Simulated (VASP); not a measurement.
Set up this calculation in VASP 6.6.1, as the native input.

* Task: dielectric tensor
* Functional: PBE
* Potentials or basis: VASP PAW PBE potentials, release 64 (K_sv, Br)
* Cutoff: 520 eV
* k mesh: 6 × 6 × 4
* Occupations: gaussian, width 0.01 eV
* Spin: no spin polarisation
* Dipole correction: no
* Further INCAR settings: ALGO = Normal; EDIFF = 1e-08

The structure of KBr lies in POSCAR:

```
KBr
1.0
    5.6181215269      0.0000000000      0.0000000000
   -2.8090607634      4.8654359638      0.0000000000
    0.0000000000      0.0000000000      6.5535957834
K Br
2 2
Direct
    0.3333333333      0.6666666667      0.2500000000
    0.6666666667      0.3333333333      0.7500000000
    0.6666666667      0.3333333333      0.2500000000
    0.3333333333      0.6666666667      0.7500000000
```

The input as run:

INCAR

```
  ALGO = Normal
  EDIFF = 1E-8
  ENCUT = 520
  GGA = PE
  ISIF = 2
  ISMEAR = 0
  LASPH = True
  LCHARG = False
  LEPSILON = True
  LREAL = False
  LWAVE = False
  NELM = 60
  PREC = Accurate
  SIGMA = 0.01
```

KPOINTS

```
k-points
0
Gamma
  6 6 4
```

Potentials or basis: VASP PAW PBE potentials, release 64 (K_sv, Br).

Command:

```bash
$ cat potpaw_PBE.64/K_sv/POTCAR potpaw_PBE.64/Br/POTCAR > POTCAR
$ mpirun -np 1 vasp_std > vasp.out
```

It gave:

```json
{
 "Band gap on the k mesh": "4.19 eV",
 "Electronic dielectric tensor (diagonal)": "2.14, 2.14, 2.27",
 "Born charges (mean of the diagonal)": "K +1.06; Br -1.06 e"
}
```

It took 12 min on 1 thread of Intel(R) Xeon(R) 6975P-C (Granite Rapids), on a shared host, peak memory 0.6 GiB.
